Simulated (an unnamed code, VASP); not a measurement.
C: VASP beside the unnamed code

```
C
1.0
     2.52541    0.00000    0.00000
    -1.26271    2.18707    0.00000
     0.00000    0.00000   25.82546
C
12
Cartesian
  0.0000 1.4580 7.6237
  0.0000 0.0000 7.8886
  0.0000 0.0000 9.5768
  1.2627 0.7290 10.0630
  1.2627 0.7290 11.6254
  0.0000 1.4580 12.1375
  0.0000 1.4580 13.6879
  0.0000 0.0000 14.2000
  0.0000 0.0000 15.7625
  1.2627 0.7290 16.2486
  1.2627 0.7290 17.9369
  0.0000 1.4580 18.2017
```

Alike in both runs: functional PBE; k mesh 12 × 12 × 1; occupations gaussian, width 0.05 eV; no spin polarisation.

The unnamed code relaxed the structure, and its values are those at the end. VASP's run is a single point on that final structure, the one shown.

|  | VASP | unnamed code |
| --- | --- | --- |
| version | VASP 6.6.1 | unnamed code |
| potentials or method | VASP PAW PBE potentials, release 64 (C) | scalar-relativistic, plane waves, PAW |
| plane-wave cutoff (eV) | 520 | 420 |
| valence electrons in the cell | 48 | 48 |

|  | VASP | unnamed code | unnamed code less VASP |
| --- | --- | --- | --- |
| gap on the k mesh at the Fermi level (eV) | none | none | - |
| rms of the force components (eV/Å) | 0.006 | 0.001 | -0.0050 |

A gap of «none» marks a metal or a gap that the smearing closes. The unnamed code's warnings: xc potential rough in thin density.

How long it took:

|  | VASP | unnamed code |
| --- | --- | --- |
| wall time | not given | 78 s |
| run on | 1 core | 1 thread |
| processor | Intel Xeon Platinum 8259CL (Skylake/Cascade Lake) | Intel Xeon Platinum 8375C (Ice Lake) |
| launch command | `mpirun -np 1 vasp_std > vasp.out` | `dft run input.yaml --threads 1 --pin off --max-ram 2560MiB --backend cpu --events-out ev --progress --plain --runs-dir out` |

Each time is that of a single run on a host shared with other jobs, which can slow it. The unnamed code's time covers its whole relaxation, of 6 steps. The unnamed code was a development build. These times show the scale of the cost.
